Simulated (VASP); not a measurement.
Runs of VASP 6.6.1 on BP. The structure is that of space group F-43m (No. 216), or close to it. The cells are those of the table. 

```csv
level,cell,k mesh,smearing,gap on the mesh (eV),pressure (GPa)
PBE,"a = 3.160 Å, angles 60.0°, 2 atoms",6 × 6 × 6,gaussian 0.01 eV,(a),9.4
PBE,"a = 3.171, b = 3.171, c = 3.080 Å, angles 61.0, 61.0, 58.1°, 2 atoms",6 × 6 × 6,gaussian 0.01 eV,(b),13.4
PBE,"a = 3.208 Å, angles 60.0°, 2 atoms",10 × 10 × 10,fermi-dirac 0.02 eV,1.24,1.0
PBE,"a = 3.208, b = 3.208, c = 3.232 Å, angles 59.8, 59.8, 59.5°, 2 atoms",6 × 6 × 6,gaussian 0.01 eV,(c),1.2
r2SCAN,"a = 3.160 Å, angles 60.0°, 2 atoms",10 × 10 × 10,gaussian 0.01 eV,1.38,7.8
```

Alike in all rows: task single point; potentials or basis VASP PAW PBE potentials, release 64 (B, P); no spin polarisation; cutoff (eV) 520.

Q: Fill in the values left out.

A: (a) 1.23; (b) 0.79; (c) 1.20.

Caveats: the PAW data sets were made with another functional, which shifts forces and pressure a little (some runs).

A k mesh can miss the band edges.

Wall-clock times with 2 atoms in the input: PBE single point (4 runs), 2.6 to 4.5 s each; r2SCAN single point, 15 s. They ran on one MPI rank of Intel Xeon 6975P-C (Granite Rapids). The times give a sense of scale, and aren't a controlled comparison. The hosts were shared with other jobs, which can slow a run.
